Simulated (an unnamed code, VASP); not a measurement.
# Zn3In4O in VASP and in the unnamed code

```
Zn In O
1.0
     3.42412    0.00000    0.00000
    -1.71206    2.96537    0.00000
     0.00000    0.00000   15.84678
Zn In O
3 4 1
Cartesian
  0.0000 0.0000 7.9234
  1.7121 0.9885 3.6398
  0.0000 1.9769 12.2070
  0.0000 1.9769 5.7891
  1.7121 0.9885 10.0577
  1.7121 0.9885 14.3517
  0.0000 1.9769 1.4950
  0.0000 0.0000 0.0000
```

Alike in both runs: functional PBE; k mesh 12 × 12 × 2; occupations gaussian, width 0.1 eV; no spin polarisation.

The unnamed code relaxed the structure, and its values are those at the end. VASP's run is a single point on that final structure, the one shown.

|  | VASP | unnamed code |
| --- | --- | --- |
| version | VASP 6.6.1 | unnamed code |
| potentials or method | VASP PAW PBE potentials, release 64 (Zn, In_d, O) | scalar-relativistic, plane waves, PAW |
| plane-wave cutoff (eV) | 520 | 420 |
| valence electrons in the cell | 94 | 94 |

|  | VASP | unnamed code | unnamed code less VASP |
| --- | --- | --- | --- |
| gap on the k mesh at the Fermi level (eV) | none | none | - |
| pressure (GPa) | 0.0 | 0.0 | -0.05 |

A gap of «none» marks a metal or a gap that the smearing closes. With one functional, cell and mesh, what is left measures potentials, basis and numerics.

Run times:

- unnamed code: 49 s of wall time on 1 thread of an Intel Xeon 6975P-C (Granite Rapids), started by `dft run input.yaml --threads 1 --pin off --max-ram 2560MiB --backend cpu --events-out ev --progress --plain --runs-dir out`.

Each time is that of a single run on a host shared with other jobs, which can slow it. The unnamed code's time covers its whole relaxation, of 4 steps. The unnamed code was a development build.
